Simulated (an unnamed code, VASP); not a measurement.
**H: VASP beside the unnamed code**

Contents of INCAR:

```
PREC = Accurate ; ENCUT = 450
EDIFF = 1E-7 ; ISMEAR = 0
SIGMA = 0.02 ; LREAL = False
LASPH = True ; NELM = 120
ALGO = Normal ; ISIF = 2
LWAVE = False ; LCHARG = False
GGA = PE ; IBRION = 2
NSW = 60 ; EDIFFG = -0.01
GGA_COMPAT = False ; NELMIN = 4
```

KPOINTS

```
regular mesh
0
Gamma
  9 9 6
```

File POSCAR:

```
H
1.0
    3.8401304226      0.0000000000      0.0000000000
   -1.9200652113      3.3256504998      0.0000000000
    0.0000000000      0.0000000000      5.0466615500
H
4
Direct
    0.3333333300      0.6666666700      0.1764958800
    0.6666666700      0.3333333300      0.6764958800
    0.6666666700      0.3333333300      0.8235041200
    0.3333333300      0.6666666700      0.3235041200
```

Input for the unnamed code:

```yaml
crystal:
  lattice:
    - [3.8401304226, 0.0, 0.0]
    - [-1.9200652113, 3.3256504998, 0.0]
    - [0.0, 0.0, 5.04666155]
  atoms:
    - { symbol: H, position: [0.33333333, 0.66666667, 0.17649588] }
    - { symbol: H, position: [0.66666667, 0.33333333, 0.67649588] }
    - { symbol: H, position: [0.66666667, 0.33333333, 0.82350412] }
    - { symbol: H, position: [0.33333333, 0.66666667, 0.32350412] }
basis:
  ecutwfc: 420
kpoints:
  mp_grid: { grid: [9, 9, 6] }
hamiltonian:
  xc: pbe
scf:
  occupations: { method: gaussian, width: 0.02 }
output:
  forces: true
  stress: true
  eigenvalues: true
relax:
  adjacent_minimum: "off"
  f_tol: 0.01
  max_steps: 40
```

Alike in both runs: task relaxation of the atoms; functional PBE; k mesh 9 × 9 × 6; occupations gaussian, width 0.02 eV; no spin polarisation.

|  | VASP | unnamed code |
| --- | --- | --- |
| version | VASP 6.6.1 | unnamed code |
| potentials or method | VASP PAW PBE potentials, release 64 (H) | scalar-relativistic, plane waves, PAW |
| plane-wave cutoff (eV) | 450 | 420 |
| valence electrons in the cell | 4 | 4 |

|  | VASP | unnamed code | unnamed code less VASP |
| --- | --- | --- | --- |
| gap on the k mesh at the Fermi level, each at its own relaxed structure (eV) | 9.29 | 9.29 | +0.003 |

The unnamed code's warnings: stress scf threshold loose.

How long it took:

|  | VASP | unnamed code |
| --- | --- | --- |
| wall time | not given | 3.4 s |
| run on | 1 core | 1 thread |
| processor | Intel Xeon 8259CL | Arm Neoverse V1 |
| launch command | `mpirun -np 1 vasp_std > vasp.out` | `dft run input.yaml --threads 1 --pin off --max-ram 2560MiB --backend cpu --events-out ev --progress --plain --runs-dir out` |

Each time is that of a single run on a host shared with other jobs, which can slow it. The unnamed code's time covers its whole relaxation, of 3 steps. The unnamed code was a development build. These times show the scale of the cost.
